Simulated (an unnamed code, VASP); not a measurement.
## SbPt in VASP and in the unnamed code

The input INCAR:

```
SYSTEM = SbPt
ALGO = Fast
EDIFF = 1E-6
ENCUT = 520
GGA = PS
ISIF = 2
ISMEAR = 0
LASPH = .True.
LCHARG = .True.
LELF = .True.
LREAL = .False.
LVHAR = .True.
LWAVE = .False.
NBANDS = 23
NELM = 60
PREC = Accurate
SIGMA = 0.1
```

Contents of KPOINTS:

```
k-points
0
Gamma
  12 12 8
  0 0 0
```

Contents of POSCAR:

```
SbPt
1.0
    3.9387376692      0.0000000000      0.0000000000
   -1.9693688346      3.4110468804      0.0000000000
    0.0000000000      0.0000000000      5.5469116800
Sb Pt
2 2
Direct
    0.3333333333      0.6666666667      0.2500000000
    0.6666666667      0.3333333333      0.7500000000
    0.0000000000      0.0000000000      0.0000000000
    0.0000000000      0.0000000000      0.5000000000
```

Input for the unnamed code:

```yaml
crystal:
  lattice:
    - [3.9387376692, 0.0, 0.0]
    - [-1.9693688346, 3.4110468804, 0.0]
    - [0.0, 0.0, 5.54691168]
  atoms:
    - { symbol: Sb, position: [0.3333333333, 0.6666666667, 0.25] }
    - { symbol: Sb, position: [0.6666666667, 0.3333333333, 0.75] }
    - { symbol: Pt, position: [0.0, 0.0, 0.0] }
    - { symbol: Pt, position: [0.0, 0.0, 0.5] }
basis:
  ecutwfc: 420
kpoints:
  mp_grid: { grid: [12, 12, 8] }
hamiltonian:
  xc: pbesol
scf:
  occupations: { method: gaussian, width: 0.1 }
output:
  forces: true
  stress: true
  eigenvalues: true
  populations: true
```

Alike in both runs: task single point; functional PBEsol; k mesh 12 × 12 × 8; occupations gaussian, width 0.1 eV; no spin polarisation.

|  | VASP | unnamed code |
| --- | --- | --- |
| version | VASP 6.6.1 | unnamed code |
| potentials or method | VASP PAW PBE potentials, release 64 (Sb, Pt) | scalar-relativistic, plane waves, PAW |
| plane-wave cutoff (eV) | 520 | 420 |
| valence electrons in the cell | 30 | 66 |

The unnamed code gave:

* gap on the k mesh at the Fermi level (eV): none
* pressure (GPa): 17.6
* traceless stress, the component that is largest in VASP (GPa): -4.19

**Question.** What did VASP give for the same quantities?

**Answer.** gap on the k mesh at the Fermi level (eV): none; pressure (GPa): 17.4; traceless stress, the component that is largest in VASP (GPa): -4.24.

VASP's potentials were made for PBE, not for PBEsol. A gap of «none» marks a metal or a gap that the smearing closes. VASP's potentials hold 30 valence electrons a cell and the unnamed code's 66, so a difference there can come from the potentials and not from the codes.

Spin-orbit coupling is off throughout.
